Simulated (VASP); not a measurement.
Wanted: the native input for a VASP 6.6.1 run.

```yaml
Task: relaxation of cell and atoms
Functional: PBE
Potentials_or_basis: VASP PAW PBE potentials, release 64 (Ag)
Cutoff: 600 eV
k_mesh: 8 × 8 × 8
Occupations: gaussian, width 0.1 eV
Spin: no spin polarisation
Dipole_correction: no
Further_INCAR_settings: ALGO = Fast; EDIFF = 1e-06; IBRION = 2; EDIFFG = -0.025; NSW = 90; ISIF = 3
```

The structure of Ag lies in POSCAR:

```
Ag
1.0
    0.0000000000      3.9447104809      3.9447104809
    3.9447104809      0.0000000000      3.9447104809
    3.9447104809      3.9447104809      0.0000000000
Ag
4
Direct
    0.6250000000      0.6250000000      0.6250000000
    0.1250000000      0.6250000000      0.6250000000
    0.6250000000      0.6250000000      0.1250000000
    0.6250000000      0.1250000000      0.6250000000
```

The input as run:

INCAR

```
SYSTEM = Ag
PREC = Accurate
ENCUT = 600
EDIFF = 1E-6
ISMEAR = 0
SIGMA = 0.1
LREAL = .False.
LASPH = .True.
NELM = 60
ALGO = Fast
ISIF = 3
LWAVE = .False.
LCHARG = .False.
GGA = PE
IBRION = 2
NSW = 90
EDIFFG = -0.025
```

KPOINTS

```
regular mesh
0
Gamma
  8 8 8
  0 0 0
```

Potentials or basis: VASP PAW PBE potentials, release 64 (Ag).

Run with:

```sh
$ cat potpaw_PBE.64/Ag/POTCAR > POTCAR
$ mpirun -np 1 vasp_std > vasp.out
```

Results of the run:

```
Relaxed volume                         : 30.44 Å³/atom
Relaxed cell                           : a = 5.563 Å, b = 5.563 Å, c = 5.563 Å, α = 60.00°, β = 60.00°, γ = 60.00°
Space group after relaxing (to 0.05 Å) : Fd-3m (No. 227)
Energy gained by relaxing              : 0.2 meV/atom
Ionic steps                            : 2
Pressure after relaxing                : 0.0 GPa
Band gap on the k mesh                 : zero (band 22 reaches 3.87 eV, above the bottom of band 23 at 2.79 eV)
```

Wall time 110 s on 1 thread of Intel(R) Xeon(R) 6975P-C (Granite Rapids), on a shared host, peak memory 0.36 GiB.
